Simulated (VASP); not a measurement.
Here is a VASP 6.6.1 calculation.

The input INCAR:

```
SYSTEM = SiO2
PREC = Accurate
ENCUT = 520
EDIFF = 1E-7
ISMEAR = -1
SIGMA = 0.02
LREAL = .False.
LASPH = .True.
NELM = 100
ALGO = Normal
ISIF = 2
LWAVE = .False.
LCHARG = .False.
GGA = PE
NBANDS = 25
```

KPOINTS

```
regular mesh
0
Gamma
  6 6 10
  0 0 0
```

The input POSCAR:

```
SiO2
1.0
    4.1851909281      0.0000000000      0.0000000000
    0.0000000000      4.1851909281      0.0000000000
    0.0000000000      0.0000000000      2.6688388331
Si O
2 4
Direct
    0.5000000000      0.5000000000      0.5000000000
    0.0000000000      0.0000000000      0.0000000000
    0.1938988860      0.8061011140      0.5000000000
    0.8061011140      0.1938988860      0.5000000000
    0.3061011140      0.3061011140      0.0000000000
    0.6938988860      0.6938988860      0.0000000000
```

Potentials or basis: VASP PAW PBE potentials, release 64 (Si, O).

Launch:

```sh
$ cat potpaw_PBE.64/Si/POTCAR potpaw_PBE.64/O/POTCAR > POTCAR
$ mpirun -np 1 vasp_std > vasp.out
```

Task: Estimate the largest force.

Result: 0.100 eV/Å.

Task: Estimate the pressure.

Result: 9.8 GPa.

Forces in eV/Å, atoms in the order of the input:
```
Si   0.000  0.000  0.000
Si   0.000  0.000  0.000
O    0.071 -0.071  0.000
O   -0.071  0.071  0.000
O   -0.071 -0.071  0.000
O    0.071  0.071  0.000
```

Caveat: the cell stands under pressure.

Timing: the PBE single point behind this (6 atoms in its input) took 19 s on one MPI rank of Intel Xeon 6975P-C (Granite Rapids). The host was shared, so the time is rough.
